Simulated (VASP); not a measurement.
Here is a VASP 6.6.1 calculation.

Contents of INCAR:

```
SYSTEM = ZrS
PREC = Accurate
ENCUT = 520
EDIFF = 1E-7
ISMEAR = 0
SIGMA = 0.15
LREAL = .FALSE.
LASPH = .TRUE.
NELM = 80
ALGO = Normal
ISIF = 2
LWAVE = .FALSE.
LCHARG = .FALSE.
GGA = PS
NBANDS = 16
```

Contents of KPOINTS:

```
Automatic mesh
0
G
  16 16 16
  0 0 0
```

Contents of POSCAR:

```
ZrS
1.0
    0.2013152393      2.5421901148      2.5421901148
    2.5421901148      0.2013152393      2.5421901148
    2.5421901148      2.5421901148      0.2013152393
Zr S
1 1
Direct
    0.0000000000      0.0000000000      0.0000000000
    0.5000000000      0.5000000000      0.5000000000
```

Potentials or basis: VASP PAW PBE potentials, release 64 (Zr_sv, S).

Run with:

```bash
$ cat potpaw_PBE.64/Zr_sv/POTCAR potpaw_PBE.64/S/POTCAR > POTCAR
$ mpirun -np 1 vasp_std > vasp.out
```

Problem. What does it give for the band gap on the k mesh?

Solution. Zero (bands 9 and 10 overlap by 3.09 eV).

Problem. Estimate the pressure.

Solution. 38.0 GPa.

Stress tensor (GPa, compression positive):
```
38.04 -2.35 -2.35
-2.35 38.04 -2.35
-2.35 -2.35 38.04
```

Caveat: the cell stands under pressure; the PAW data sets were made with another functional, which shifts forces and pressure a little.

Run time: the PBEsol single point behind this (2 atoms in its input) took 3.1 min of wall time on one MPI rank of Intel Xeon Platinum 8259CL (Skylake/Cascade Lake). The host was shared, so the time is rough.
